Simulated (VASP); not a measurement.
# CaBeF2 (Fd-3m) in VASP: notebook

Runs on CaBeF2. Level: PBE. Tasks: single point, relaxation of cell and atoms.

Program: VASP 6.6.1. These are calculated values, not measurements. Logs are shortened: lines on timing, memory, paths and dates and some standing lists are left out, and cuts for length are marked.

### Step 1. The cell of the first run

The structure is cubic, space group Fd-3m (No. 227). Conventional cell: a = 8.053 Å, b = 8.053 Å, c = 8.053 Å, α = 90.00°, β = 90.00°, γ = 90.00°. Ca (site symmetry -43m) has 12 F at 3.34 Å and 4 Ca at 3.49 Å and 10 Be at 3.49 to 4.03 Å within 4.4 Å. Within 2.3 Å of Be (site symmetry -43m) lie 4 F at 1.74 Å. Within 2.3 Å of F (site symmetry -3m) lie 2 Be at 1.74 Å.

### Step 2. Single point, PBE

INCAR reads:

```
SYSTEM = CaBeF2
ALGO = Normal
EDIFF = 1E-6
ENCUT = 520
GGA = PE
ISIF = 2
ISMEAR = 0
LASPH = .TRUE.
LCHARG = .FALSE.
LREAL = .FALSE.
LWAVE = .FALSE.
NBANDS = 36
NELM = 100
PREC = Accurate
SIGMA = 0.1
```

KPOINTS reads:

```
k-points
0
G
  8 8 8
  0 0 0
```

POSCAR reads:

```
CaBeF2
1.0
    0.0000000000      4.0264001244      4.0264001244
    4.0264001244      0.0000000000      4.0264001244
    4.0264001244      4.0264001244      0.0000000000
Ca Be F
2 2 4
Direct
    0.5000000000      0.5000000000      0.5000000000
    0.7500000000      0.7500000000      0.7500000000
    0.0000000000      0.0000000000      0.0000000000
    0.2500000000      0.2500000000      0.2500000000
    0.6250000000      0.1250000000      0.1250000000
    0.1250000000      0.6250000000      0.1250000000
    0.1250000000      0.1250000000      0.6250000000
    0.1250000000      0.1250000000      0.1250000000
```

Potentials or basis: VASP PAW PBE potentials, release 64 (Ca_sv, Be, F).

Started as:

```console
cat potpaw_PBE.64/Ca_sv/POTCAR potpaw_PBE.64/Be/POTCAR potpaw_PBE.64/F/POTCAR > POTCAR
mpirun -np 1 vasp_std > vasp.out
```

OUTCAR:

```text
SYSTEM = CaBeF2
   EDIFF = 1E-6
   ENCUT = 520
   GGA = PE
   ISIF = 2
   ISMEAR = 0
   LASPH = .TRUE.
   LREAL = .FALSE.
   NELM = 100
   PREC = Accurate

 ion  position               nearest neighbor table
   1  0.500  0.500  0.500-
   2  0.750  0.750  0.750-
   3  0.000  0.000  0.000-   5 1.74   6 1.74   7 1.74   8 1.74
   4  0.250  0.250  0.250-   5 1.74   6 1.74   7 1.74   8 1.74
   5  0.625  0.125  0.125-   3 1.74   4 1.74
   6  0.125  0.625  0.125-   3 1.74   4 1.74
   7  0.125  0.125  0.625-   3 1.74   4 1.74
   8  0.125  0.125  0.125-   3 1.74   4 1.74

  LATTYP: Found a face centered cubic cell.
 ALAT       =     8.0528002488

  Lattice vectors:

 A1 = (   0.0000000000,   4.0264001244,   4.0264001244)
 A2 = (   4.0264001244,   0.0000000000,   4.0264001244)
 A3 = (   4.0264001244,   4.0264001244,   0.0000000000)

Analysis of symmetry for initial positions (statically):
=====================================================================
 Subroutine PRICEL returns:
 Original cell was already a primitive cell.

 Routine SETGRP: Setting up the symmetry group for a
 face centered cubic supercell.

 Subroutine GETGRP returns: Found 48 space group operations
 (whereof 24 operations were pure point group operations)
 out of a pool of 48 trial point group operations.

The static configuration has the point symmetry T_d .
 The point group associated with its full space group is O_h .

Analysis of symmetry for dynamics (positions and initial velocities):
=====================================================================
 Subroutine PRICEL returns:
 Original cell was already a primitive cell.

 Routine SETGRP: Setting up the symmetry group for a
 face centered cubic supercell.

 Subroutine GETGRP returns: Found 48 space group operations
 (whereof 24 operations were pure point group operations)
 out of a pool of 48 trial point group operations.

The dynamic configuration has the point symmetry T_d .
 The point group associated with its full space group is O_h .

 Subroutine INISYM returns: Found 48 space group operations
 (whereof 24 operations are pure point group operations),
 and found     1 'primitive' translations

----------------------------------------------------------------------------------------

                                     Primitive cell

  volume of cell :     130.5512

[... 98 lines left out ...]
   ENCUT  =  520.0 eV  38.22 Ry    6.18 a.u.  10.59 10.59 10.59*2*pi/ulx,y,z
   NELM   =    100;   NELMIN=  2; NELMDL= -5     # of ELM steps
   EDIFF  = 0.1E-05   stopping-criterion for ELM
   LREAL  =      F    real-space projection
[... 7 lines left out ...]
   TEBEG  =    0.0;   TEEND  =   0.0 temperature during run
   PSTRESS=    0.0 pullay stress
   NELECT =      52.0000    total number of electrons
   NUPDOWN=      -1.0000    fix difference up-down
   EMIN   =  10.00;   EMAX   =-10.00  energy-range for DOS
   EFERMI =   0.00;   METHOD = LEGACY
   ISMEAR =     0;   SIGMA  =   0.10  broadening in eV -4-tet -1-fermi 0-gaus
   EFERMI_NEDOS =   21; number of points for ismear=-14 and -15
   IALGO  =     38    algorithm
   IMIX   =      4    mixing-type and parameters
     AMIX     =   0.40;   BMIX     =  1.00
     AMIX_MAG =   1.60;   BMIX_MAG =  1.00
  volume/ion in A,a.u.               =      16.32       110.13
  Fermi-wavevector in a.u.,A,eV,Ry     =   1.204525  2.276221 19.740415  1.450880
  Thomas-Fermi vector in A             =   2.340247
   LORBIT       =      0    0 simple, 1 ext, 2 COOP (PROOUT), +10 PAW based schemes
   GGA     = PE    functional components
   LHFCALC =     F    Hartree Fock is set to
   AEXX    =    0.0000 exact exchange contribution
   IVDW    =     0    specifies the selected vdW correction
   LEPSILON=     F    determine dielectric tensor
   LRPA    =     F    only Hartree local field effects (RPA)
 non-spin polarized calculation
 Gauss-broadening in eV      SIGMA  =   0.10
  energy-cutoff  :      520.00
  volume of cell :      130.55
 maximum number of plane-waves:      3539
   NGX = 21   NGY = 21   NGZ = 21

 number of electron      52.0000022 magnetization

 Free energy of the ion-electron system (eV)
  ---------------------------------------------------
  ext. energy  EPLUGINS =         0.00000000
  ---------------------------------------------------
  free energy    TOTEN  =       -32.43602811 eV

  energy without entropy =      -32.41008938  energy(sigma->0) =      -32.42305874

 E-fermi :   4.6367     XC(G=0):  -8.8950

 val. band max:        4.6247755322   @ k =  -0.3750   0.3750   0.1250
 cond. band min:       4.6385317766   @ k =  -0.2500   0.5000   0.2500
 fundamental gap:      0.0137562445
 Fermi energy:         4.6366734084

 k-point     1 :       0.0000    0.0000    0.0000
  band No.  band energies     occupation
      1     -38.1914      2.00000
      2     -38.1513      2.00000
      3     -22.9719      2.00000
      4     -22.5443      2.00000
      5     -22.5443      2.00000
      6     -22.5443      2.00000
[... 925 lines left out ...]
     35       7.0301      0.00000
     36       7.5638      0.00000

 [... further k-points ...]

------------------------ aborting loop because EDIFF is reached ----------------------------------------

  FORCE on cell =-STRESS in cart. coord.  units (eV):
  Direction    XX          YY          ZZ          XY          YZ          ZX
  --------------------------------------------------------------------------------------
  -------------------------------------------------------------------------------------
  Total       -0.0522850     -0.0522850     -0.0522850      0.0000000      0.0000000      0.0000000
  in kB       -0.6416629     -0.6416629     -0.6416629      0.0000000      0.0000000      0.0000000
  external PRESSURE =      -0.6416629 kB  Pullay stress =       0.0000000 kB

 VOLUME and BASIS-vectors are now :
 -----------------------------------------------------------------------------
  energy-cutoff  :      520.00
  volume of cell :      130.55
      direct lattice vectors                 reciprocal lattice vectors
     0.000000000  4.026400124  4.026400124    -0.124180405  0.124180405  0.124180405
     4.026400124  0.000000000  4.026400124     0.124180405 -0.124180405  0.124180405
     4.026400124  4.026400124  0.000000000     0.124180405  0.124180405 -0.124180405

 POSITION                                       TOTAL-FORCE (eV/Angst)
 -----------------------------------------------------------------------------------
      4.02640      4.02640      4.02640        -0.000000     -0.000000     -0.000000
      6.03960      6.03960      6.03960        -0.000000     -0.000000      0.000000
      0.00000      0.00000      0.00000         0.000000      0.000000      0.000000
      2.01320      2.01320      2.01320        -0.000000     -0.000000     -0.000000
      1.00660      3.01980      3.01980        -0.000000     -0.000000     -0.000000
      3.01980      1.00660      3.01980        -0.000000     -0.000000     -0.000000
      3.01980      3.01980      1.00660        -0.000000     -0.000000     -0.000000
      1.00660      1.00660      1.00660        -0.000000     -0.000000     -0.000000
 -----------------------------------------------------------------------------------
    total drift:                                0.000000      0.000000      0.000000

  FREE ENERGIE OF THE ION-ELECTRON SYSTEM (eV)
  ---------------------------------------------------
  free  energy   TOTEN  =       -32.4360281113 eV

  energy  without entropy=      -32.4100893764  energy(sigma->0) =      -32.42305874
```

stdout:

```text
POSCAR found type information on POSCAR CaBeF
 POSCAR found :  3 types and       8 ions
 scaLAPACK will be used
 LDA part: xc-table for (Slater+PW92), standard interpolation
 POSCAR, INCAR and KPOINTS ok, starting setup
 FFT: planning ... GRIDC
 FFT: planning ... GRID_SOFT
 FFT: planning ... GRID
 WAVECAR not read
 entering main loop
```

It took 68 s on 1 thread of Intel Xeon 6975P-C (Granite Rapids), shared host; peak memory 0.32 GiB.

Results:

| Property | Result |
| --- | --- |
| Free energy | -32.4360 eV |
| Pressure | -0.1 GPa |
| Band gap on the k mesh | zero (bands 26 and 27 overlap by 0.48 eV) |

### Step 3. Relaxation of cell and atoms, PBE

This run uses another cell than the first one, of 16.26 Å³/atom.

INCAR reads:

```
PREC = Accurate
ENCUT = 600
EDIFF = 1E-6
ISMEAR = 0
SIGMA = 0.1
LREAL = F
LASPH = T
NELM = 60
ALGO = Normal
ISIF = 3
LWAVE = F
LCHARG = F
GGA = PE
IBRION = 2
NSW = 100
EDIFFG = -0.01
```

KPOINTS reads:

```
regular mesh
0
Gamma
  8 8 8
```

POSCAR: that of step 2 with these lines changed.

```diff
@@ -2,5 +2,5 @@
 1.0
-    0.0000000000      4.0264001244      4.0264001244
-    4.0264001244      0.0000000000      4.0264001244
-    4.0264001244      4.0264001244      0.0000000000
+    0.0000000000      4.0214329687      4.0214329687
+    4.0214329687      0.0000000000      4.0214329687
+    4.0214329687      4.0214329687      0.0000000000
 Ca Be F
```

Potentials or basis: VASP PAW PBE potentials, release 64 (Ca_sv, Be, F).

Started as:

```console
cat potpaw_PBE.64/Ca_sv/POTCAR potpaw_PBE.64/Be/POTCAR potpaw_PBE.64/F/POTCAR > POTCAR
mpirun -np 1 vasp_std > vasp.out
```

OUTCAR:

```text
PREC = Accurate
   ENCUT = 600
   EDIFF = 1E-6
   ISMEAR = 0
   LREAL = F
   LASPH = T
   NELM = 60
   ISIF = 3
   GGA = PE
   IBRION = 2
   NSW = 100
   EDIFFG = -0.01

 ion  position               nearest neighbor table
   1  0.500  0.500  0.500-
   2  0.750  0.750  0.750-
   3  0.000  0.000  0.000-   5 1.74   6 1.74   7 1.74   8 1.74
   4  0.250  0.250  0.250-   5 1.74   6 1.74   7 1.74   8 1.74
   5  0.625  0.125  0.125-   3 1.74   4 1.74
   6  0.125  0.625  0.125-   3 1.74   4 1.74
[... 1033 lines left out ...]
  Total        0.0663487      0.0663487      0.0663487     -0.0000000      0.0000000      0.0000000
  in kB        0.8172789      0.8172789      0.8172789     -0.0000000      0.0000000      0.0000000
  external PRESSURE =       0.8172789 kB  Pullay stress =       0.0000000 kB

 VOLUME and BASIS-vectors are now :
 -----------------------------------------------------------------------------
  energy-cutoff  :      600.00
  volume of cell :      130.07
      direct lattice vectors                 reciprocal lattice vectors
     0.000000000  4.021432969  4.021432969    -0.124333789  0.124333789  0.124333789
     4.021432969  0.000000000  4.021432969     0.124333789 -0.124333789  0.124333789
     4.021432969  4.021432969  0.000000000     0.124333789  0.124333789 -0.124333789

 POSITION                                       TOTAL-FORCE (eV/Angst)
 -----------------------------------------------------------------------------------
      4.02143      4.02143      4.02143        -0.000000     -0.000000     -0.000000
      6.03215      6.03215      6.03215        -0.000000     -0.000000     -0.000000
      0.00000      0.00000      0.00000         0.000000      0.000000      0.000000
      2.01072      2.01072      2.01072         0.000000     -0.000000     -0.000000
      1.00536      3.01607      3.01607        -0.000000     -0.000000     -0.000000
      3.01607      1.00536      3.01607        -0.000000     -0.000000     -0.000000
      3.01607      3.01607      1.00536        -0.000000     -0.000000     -0.000000
      1.00536      1.00536      1.00536        -0.000000     -0.000000     -0.000000
 -----------------------------------------------------------------------------------
    total drift:                                0.000000      0.000000      0.000000

  FREE ENERGIE OF THE ION-ELECTRON SYSTEM (eV)
  ---------------------------------------------------
  free  energy   TOTEN  =       -32.4445800476 eV

  energy  without entropy=      -32.4185454255  energy(sigma->0) =      -32.43156274

 reached required accuracy - stopping structural energy minimisation
```

Wall time 79 s (1 thread of Intel Xeon 6975P-C (Granite Rapids), shared host); peak memory 0.39 GiB.

Results:

* Free energy: -32.4446 eV
* Pressure after relaxing: 0.1 GPa
* Band gap on the k mesh: zero (bands 26 and 27 overlap by 0.48 eV)

Final structure:
```
Ca Be F
1.0
     0.00000    4.02143    4.02143
     4.02143    0.00000    4.02143
     4.02143    4.02143    0.00000
Ca Be F
2 2 4
Direct
  0.50000 0.50000 0.50000
  0.75000 0.75000 0.75000
  0.00000 0.00000 0.00000
  0.25000 0.25000 0.25000
  0.62500 0.12500 0.12500
  0.12500 0.62500 0.12500
  0.12500 0.12500 0.62500
  0.12500 0.12500 0.12500
```

Caveat: the relaxation stopped at its first step, so nothing moved.
